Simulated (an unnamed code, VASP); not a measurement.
CuI in VASP and in the unnamed code

```
Cu I
1.0
     3.80783   -3.78531    0.00000
     3.80783    3.78531    0.00000
     0.00000    0.00000    4.30700
Cu I
2 2
Direct
  0.42044 0.57956 0.75000
  0.57956 0.42044 0.25000
  0.77004 0.22996 0.75000
  0.22996 0.77004 0.25000
```

Change from the starting cell: equal xx and yy strain of +2 %.

Alike in both runs: task single point; functional LDA; k mesh 5 × 5 × 6; occupations fermi-dirac, width 0.02 eV; no spin polarisation.

|  | VASP | unnamed code |
| --- | --- | --- |
| version | VASP 6.6.1 | unnamed code |
| potentials or method | VASP PAW LDA potentials, release 64 (Cu, I), cutoff 520 eV | all-electron LAPW, scalar-relativistic |

The unnamed code gave:

```
gap on the k mesh at the Fermi level (eV)                     : 0.78
pressure (GPa)                                                : -3.9
traceless stress, the component that is largest in VASP (GPa) : 2.67
rms of the force components (eV/Å)                            : 0.282
```

Problem. What did VASP give for the same quantities?

Solution. gap on the k mesh at the Fermi level (eV): 0.82; pressure (GPa): -4.0; traceless stress, the component that is largest in VASP (GPa): 2.55; rms of the force components (eV/Å): 0.277.

LDA's correlation is that of Perdew and Zunger in VASP and of Perdew and Wang (1992) in the unnamed code. Atom by atom the forces differ by 0.010 eV/Å (rms over components). The unnamed code ran all-electron here, and VASP with PAW potentials.

Spin-orbit coupling is off throughout.

How long it took:

|  | VASP | unnamed code |
| --- | --- | --- |
| wall time | not given | 165 s |
| run on | 1 core | 1 thread |
| processor | Intel Xeon Platinum 8259CL (Skylake/Cascade Lake) | Arm Neoverse V1 |
| launch command | `mpirun -np 1 vasp_std > vasp.out` | `dft run input.yaml --threads 1 --pin off --max-ram 6144MiB --backend cpu --events-out ev --progress --plain --runs-dir out` |

Each time is that of a single run on a shared host, so it is rough. A time includes anything else that the run computed. The unnamed code was a development build.
